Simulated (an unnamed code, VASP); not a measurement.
Hg in VASP and in the unnamed code

```xyz
1
Lattice="1.7463 1.0082 2.1479 -1.7463 1.0082 2.1479 0.0000 -2.0165 2.1479" Properties=species:S:1:pos:R:3 pbc="T T T"
Hg   -1.7463    1.0082    2.1479
```

Alike in both runs: functional LDA; k mesh 11 × 11 × 11; occupations fermi-dirac, width 0.1 eV; no spin polarisation.

The unnamed code relaxed the structure, and its values are those at the end. VASP's run is a single point on that final structure, the one shown.

|  | VASP | unnamed code |
| --- | --- | --- |
| version | VASP 6.6.1 | unnamed code |
| potentials or method | VASP PAW LDA potentials, release 64 (Hg), cutoff 520 eV | plane waves (420 eV) with PAW, scalar-relativistic |
| valence electrons in the cell | 12 | 20 |

|  | VASP | unnamed code | unnamed code less VASP |
| --- | --- | --- | --- |
| pressure (GPa) | 0.7 | 0.0 | -0.74 |

LDA's correlation is that of Perdew and Zunger in VASP and of Perdew and Wang (1992) in the unnamed code. VASP's potentials hold 12 valence electrons a cell and the unnamed code's 20, so a difference there can come from the potentials and not from the codes.

Neither program's run includes spin-orbit coupling.
